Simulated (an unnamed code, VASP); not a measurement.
## One calculation of MgO, two programs

```
Mg O
1.0
     3.25000    0.00000    0.00000
    -1.62500    2.81458    0.00000
     0.00000    0.00000   28.00000
Mg O
1 1
Direct
  0.33333 0.66667 0.51530
  0.66667 0.33333 0.48470
```

Alike in both runs: task single point; functional LDA; k mesh 9 × 9 × 1; occupations gaussian, width 0.02 eV; no spin polarisation.

|  | VASP | unnamed code |
| --- | --- | --- |
| version | VASP 6.6.1 | unnamed code |
| potentials or method | VASP PAW LDA potentials, release 64 (Mg, O), cutoff 520 eV | scalar-relativistic, plane waves, PAW |
| valence electrons in the cell | 8 | 16 |

|  | VASP | unnamed code | unnamed code less VASP |
| --- | --- | --- | --- |
| gap on the k mesh at the Fermi level (eV) | 0.52 | 0.54 | +0.020 |
| least direct gap on the mesh (eV) | 0.52 | 0.54 | +0.020 |
| rms of the force components (eV/Å) | 2.498 | 2.479 | -0.0193 |

LDA's correlation is that of Perdew and Zunger in VASP and of Perdew and Wang (1992) in the unnamed code. Atom by atom the forces differ by 0.019 eV/Å (rms over components). VASP's potentials hold 8 valence electrons a cell and the unnamed code's 16, so a difference there can come from the potentials and not from the codes.

How long it took:

|  | VASP | unnamed code |
| --- | --- | --- |
| wall time | not given | 0.78 s |
| run on | 1 core | 4 threads |
| processor | Intel Xeon Platinum 8559C (Emerald Rapids) | Intel Xeon 6975P-C (Granite Rapids) |
| launch command | `mpirun -np 1 vasp_std > vasp.out` | `dft run input.yaml --threads 4 --pin off --max-ram 12288MiB --backend cpu --events-out ev --progress --plain --runs-dir out` |

Each time is that of a single run on a host shared with other jobs, which can slow it. A time includes anything else that the run computed. The unnamed code was a development build. These times show the scale of the cost.
